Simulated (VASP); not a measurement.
Set up this calculation in VASP 6.6.1, as the native input.

| Quantity | Value |
| --- | --- |
| Task | single point |
| Functional | PBE |
| Potentials or basis | VASP PAW PBE potentials, release 64 (In_d, P) |
| Cutoff | 520 eV |
| k mesh | 8 × 8 × 8 |
| Occupations | gaussian, width 0.1 eV |
| Spin | no spin polarisation |
| Dipole correction | no |
| Further INCAR settings | ALGO = Normal; EDIFF = 1e-06; NBANDS = 36 |

The structure of In4P lies in POSCAR:

```
In4P
1.0
    5.2802183823      0.0000000000      0.0000000000
    0.0000000000      5.2802183823      0.0000000000
    0.0000000000      0.0000000000      5.2802183823
In P
4 1
Direct
    0.5000000000      0.0000000000      0.0000000000
    0.0000000000      0.5000000000      0.0000000000
    0.0000000000      0.0000000000      0.5000000000
    0.5000000000      0.5000000000      0.5000000000
    0.0000000000      0.0000000000      0.0000000000
```

The cell was generated, and may not be a known phase.

These files were run (other wordings do the same):

INCAR

```
SYSTEM = In4P
PREC = Accurate
ENCUT = 520
EDIFF = 1E-6
ISMEAR = 0
SIGMA = 0.1
LREAL = .False.
LASPH = .True.
NELM = 80
ALGO = Normal
ISIF = 2
LWAVE = .False.
LCHARG = .True.
GGA = PE
LELF = .True.
LVHAR = .True.
NBANDS = 36
```

KPOINTS

```
Automatic mesh
0
Gamma
  8 8 8
  0 0 0
```

Potentials or basis: VASP PAW PBE potentials, release 64 (In_d, P).

Run with:

```sh
$ cat potpaw_PBE.64/In_d/POTCAR potpaw_PBE.64/P/POTCAR > POTCAR
$ mpirun -np 1 vasp_std > vasp.out
```

Results of the run:

- Pressure: 0.0 GPa
- Band gap on the k mesh: zero (an odd number of electrons rules out a gap without spin polarisation)

Caveat: spin-orbit coupling is left out, which moves the levels of the heavy elements.

Run time: 80 s on 1 thread of Intel(R) Xeon(R) 6975P-C (Granite Rapids), on a shared host, peak memory 0.31 GiB.
